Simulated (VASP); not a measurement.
Here is a VASP 6.6.1 calculation.

INCAR

```
SYSTEM = InGaO
PREC = Accurate
ENCUT = 600
EDIFF = 1E-7
ISMEAR = 0
SIGMA = 0.15
LREAL = .False.
LASPH = .True.
NELM = 120
ALGO = Normal
ISIF = 3
LWAVE = .False.
LCHARG = .False.
GGA = PE
IBRION = 2
NSW = 36
EDIFFG = -0.08
GGA_COMPAT = .False.
NELMIN = 4
```

Contents of KPOINTS:

```
Automatic mesh
0
Gamma
  4 4 3
  0 0 0
```

File POSCAR:

```
InGaO
1.0
    4.0849229300      0.0000000000      0.0000000000
   -2.0424614600      3.5376470300      0.0000000000
    0.0000000000      0.0000000000      4.5032346100
In Ga O
1 1 1
Direct
    0.3333333300      0.6666666700      0.5000000000
    0.0000000000      0.0000000000      0.5000000000
    0.6666666700      0.3333333300      0.0000000000
```

Potentials or basis: VASP PAW PBE potentials, release 64 (In_d, Ga_d, O).

The run is started by

```bash
$ cat potpaw_PBE.64/In_d/POTCAR potpaw_PBE.64/Ga_d/POTCAR potpaw_PBE.64/O/POTCAR > POTCAR
$ mpirun -np 1 vasp_std > vasp.out
```

(1) Estimate the relaxed volume.

(2) Estimate the band gap on the k mesh.

## Answers

(1) 18.83 Å³/atom.

(2) 0.10 eV.

Caveat: the k points lie up to 0.64 Å⁻¹ apart in the final cell; the smearing spreads over this small gap; a cell axis changed by over 15 % at a fixed basis, so the end point is rough; spin-orbit coupling is left out, which moves the levels of the heavy elements.

Time and hardware: the PBE cell relaxation behind this (3 atoms in its input) took 3.2 min (wall time) on one MPI rank of Intel Xeon 8481C. The host was shared, so the time is rough.
